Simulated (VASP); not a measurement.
Here is a VASP 6.6.1 calculation.

File INCAR:

```
SYSTEM = MoSe
PREC     = Accurate       ! precision mode
ENCUT    = 500            ! plane-wave cutoff, eV
EDIFF    = 1E-6           ! SCF threshold, eV
ISMEAR   = 0              ! smearing method
SIGMA    = 0.05           ! smearing width, eV
LREAL    = .False.        ! projectors in reciprocal space
LASPH    = .True.         ! aspherical terms in the spheres
NELM     = 200            ! most SCF steps
ALGO     = Normal         ! electronic algorithm
ISIF     = 2              ! what is computed and relaxed
LWAVE    = .False.        ! write WAVECAR
LCHARG   = .True.         ! write CHGCAR
ISPIN    = 2              ! spin polarisation
MAGMOM   = 0.5 0.5 0 0    ! initial moments
LORBIT   = 11             ! projections on sites
LMAXMIX  = 4              ! l up to which the mixer works
GGA      = PE             ! functional
LELF     = .True.         ! ELF
LVHAR    = .True.       
NBANDS   = 32             ! bands
GGA_COMPAT= .False.
```

Contents of KPOINTS:

```
Automatic mesh
0
Gamma
  10 10 6
  0 0 0
```

POSCAR

```
MoSe
1.0
    4.0730809121      0.0000000000      0.0000000000
   -2.0365404561      3.5273915416      0.0000000000
    0.0000000000      0.0000000000      5.0985318699
Mo Se
2 2
Direct
    0.0000000000      0.0000000000      0.0000000000
    0.0000000000      0.0000000000      0.5000000000
    0.3333333333      0.6666666667      0.2500000000
    0.6666666667      0.3333333333      0.7500000000
```

Potentials or basis: VASP PAW PBE potentials, release 64 (Mo_sv, Se).

Command:

```console
$ cat potpaw_PBE.64/Mo_sv/POTCAR potpaw_PBE.64/Se/POTCAR > POTCAR
$ mpirun -np 1 vasp_std > vasp.out
```

(1) Predict the net moment.

(2) Estimate the pressure.

Results:

(1) 0.00 μB per cell.

(2) 0.3 GPa.

Cost: the PBE single point behind this (4 atoms in its input) took 5.3 min on one MPI rank of virtual AMD Turin. The host was shared with other jobs.
